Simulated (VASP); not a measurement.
The system is Ru.

```
CELL_PARAMETERS angstrom
2.53230 0.00000 0.00000
0.00000 2.53230 0.00000
0.00000 0.00000 2.53230
ATOMIC_POSITIONS crystal
Ru 0.00000 0.00000 0.00000
```

This cell differs from its parent crystal: volume scaled by 1.025.

Base run:

```yaml
Program: VASP 6.6.1
Functional: PBE
Potentials_or_basis: VASP PAW PBE potentials, release 64 (Ru_pv)
Cutoff: 520 eV
k_mesh: 13 × 13 × 13
Occupations: fermi-dirac, width 0.08 eV
Spin: no spin polarisation
```

Its results: band gap on the k mesh zero (band 7 reaches 13.37 eV, above the bottom of band 8 at 9.20 eV); pressure -5.1 GPa.

The run is repeated on the same cell with these changes: cutoff from 520 eV to 400 eV; further incar settings from ALGO = Normal; EDIFF = 1e-06; NBANDS = 13 to ALGO = Normal; EDIFF = 1e-08; NBANDS = 13. What comes out?

Band gap on the k mesh zero (band 7 reaches 13.37 eV, above the bottom of band 8 at 9.20 eV); pressure -5.9 GPa.

Time and hardware: of two timed runs behind this, the shorter needed 5 s of wall time and the longer 5.5 s, on one MPI rank of Intel Xeon 6975P-C (Granite Rapids). Of these: PBE single point, 5.5 s. Launch command: `mpirun -np 1 vasp_std > vasp.out`. The hosts were shared, so the times are rough.
